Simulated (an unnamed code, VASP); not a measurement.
## SnO2: VASP beside the unnamed code

```xyz
6
Lattice="4.7380 0.0000 0.0000 0.0000 4.7380 0.0000 0.0000 0.0000 3.1865" Properties=species:S:1:pos:R:3 pbc="T T T"
Sn    2.3690    2.3690    1.5933
Sn    0.0000    0.0000    0.0000
O     3.8240    0.9140    1.5933
O     3.2830    3.2830    0.0000
O     0.9140    3.8240    1.5933
O     1.4550    1.4550    0.0000
```

Alike in both runs: task relaxation of cell and atoms; functional PBEsol; dispersion D4; k mesh 6 × 6 × 8; occupations fermi-dirac, width 0.05 eV; no spin polarisation.

```csv
,VASP,unnamed code
version,VASP 6.6.1,unnamed code
potentials or method,"VASP PAW PBE potentials, release 64 (Sn_d, O)",unnamed-code PAW
plane-wave cutoff (eV),600,420
valence electrons in the cell,52,52
```

```tsv
	VASP	unnamed code	unnamed code less VASP
gap on the k mesh at the Fermi level, each at its own relaxed structure (eV)	0.99	1.02	+0.031
relaxed volume (Å³/atom)	12.08	12.05	-0.027
relaxed length of the cell vector where the two differ most in proportion (Å)	3.209	3.206	-0.0032
```

VASP's potentials were made for PBE, not for PBEsol.

Noted on the unnamed code's run: the plane-wave basis is chosen anew once the cell has moved, so the energies of steps on either side of that aren't comparable.

Run times:

|  | VASP | unnamed code |
| --- | --- | --- |
| wall time | not given | 15 s |
| run on | 1 core | 2 threads |
| processor | Intel Xeon Platinum 8259CL (Skylake/Cascade Lake) | Intel Xeon 6975P-C (Granite Rapids) |
| launch command | `mpirun -np 1 vasp_std > vasp.out` | `dft run input.yaml --threads 2 --pin off --max-ram 5632MiB --backend cpu --events-out ev --progress --plain --runs-dir out` |

Each time is that of a single run on a shared host, so it is rough. The unnamed code's time covers its whole relaxation, of 8 steps. The unnamed code was a development build.
